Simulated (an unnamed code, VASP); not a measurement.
## Ga2BAs3 in VASP and in the unnamed code

```xyz
6
Lattice="3.1319 0.0000 0.0000 0.0000 3.1319 0.0000 0.0000 0.0000 11.2496" Properties=species:S:1:pos:R:3 pbc="T T T"
Ga    0.0000    0.0000    3.8227
Ga    0.0000    0.0000    7.4270
B     0.0000    0.0000    0.0000
As    1.5660    1.5660    1.2220
As    1.5660    1.5660    5.6248
As    1.5660    1.5660   10.0277
```

Change from the starting cell: species swapped into the Pr3MgAl2 type (P4/mmm, No. 123).

Alike in both runs: functional PBE; k mesh 6 × 6 × 2; occupations gaussian, width 0.1 eV; no spin polarisation.

The unnamed code relaxed the structure, and its values are those at the end. VASP's run is a single point on that final structure, the one shown.

```csv
,VASP,unnamed code
version,VASP 6.6.1,unnamed code
potentials or method,"VASP PAW PBE potentials, release 64 (Ga_d, B, As)","scalar-relativistic, plane waves, PAW"
plane-wave cutoff (eV),520,420
valence electrons in the cell,44,74
```

|  | VASP | unnamed code | unnamed code less VASP |
| --- | --- | --- | --- |
| gap on the k mesh at the Fermi level (eV) | none | none | - |
| pressure (GPa) | 0.1 | -0.1 | -0.18 |
| rms of the force components (eV/Å) | 0.022 | 0.005 | -0.0171 |

A gap of «none» marks a metal or a gap that the smearing closes. The functional is the same, so the differences come from potentials, cutoffs and numerics. VASP's potentials hold 44 valence electrons a cell and the unnamed code's 74, so a difference there can come from the potentials and not from the codes.

Time and hardware:

|  | VASP | unnamed code |
| --- | --- | --- |
| wall time | not given | 121 s |
| run on | 1 core | 1 thread |
| processor | Intel Xeon 6975P-C (Granite Rapids) | Intel Xeon at 2.7 GHz |
| launch command | `mpirun -np 1 vasp_std > vasp.out` | `dft run input.yaml --threads 1 --pin off --max-ram 2560MiB --backend cpu --events-out ev --progress --plain --runs-dir out` |

Each run was timed once on a shared host, so it is rough. The unnamed code's time covers its whole relaxation, of 11 steps. The unnamed code was a development build. These times show the scale of the cost.
